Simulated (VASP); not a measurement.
Runs of VASP 6.6.1 on KMgF3. The structure is that of space group Pm-3m (No. 221), or close to it. The cells are those of the table. 

```tsv
task	level	potentials or basis	cell	cutoff (eV)	smearing	gap on the mesh (eV)	pressure (GPa)	relaxed volume (Å³/atom)
relaxation of cell and atoms	PBE	VASP PAW PBE potentials, release 64 (K_sv, Mg, F)	relaxed from a = 3.986 Å, 5 atoms	600	fermi-dirac 0.02 eV	(b)	0.0	13.24
single point	PBE	VASP PAW PBE potentials, release 64 (K_sv, Mg, F)	a = 3.980 Å, 5 atoms	520	fermi-dirac 0.02 eV	7.34	(c)	-
relaxation of cell and atoms	PBEsol	VASP PAW PBE potentials, release 64 (K_sv, Mg, F)	relaxed from a = 4.054 Å, 5 atoms	600	fermi-dirac 0.02 eV	(a)	0.0	12.63
single point	LDA	VASP PAW LDA potentials, release 64 (K_sv, Mg, F)	a = 3.980 Å, 5 atoms	520	gaussian 0.01 eV	6.99	-5.0	-
relaxation of cell and atoms	r2SCAN	VASP PAW PBE potentials, release 64 (K_sv, Mg, F)	relaxed from a = 4.054 Å, 5 atoms	600	fermi-dirac 0.02 eV	8.36	0.0	12.49
```

Alike in all rows: no spin polarisation; k mesh 6 × 6 × 6.

Q: Estimate the missing entries.

A: (a) 7.15; (b) 6.98; (c) 3.7.

Caveats: the PAW data sets were made with another functional, which shifts forces and pressure a little (at least some runs); the cell stands under pressure (at least some runs); the cell stands under tension (at least some runs).

A k mesh can miss the band edges.

Wall time of the runs with 5 atoms in the input: LDA single point, 24 s; PBE single point, 30 s; PBEsol cell relaxation, 49 s; PBE cell relaxation, 55 s; r2SCAN cell relaxation, 3.2 min. They ran on one MPI rank of Intel Xeon Platinum 8259CL (Skylake/Cascade Lake). Launch command: `mpirun -np 1 vasp_std > vasp.out`. This isn't a like-for-like benchmark. The hosts were shared, so the times are rough.
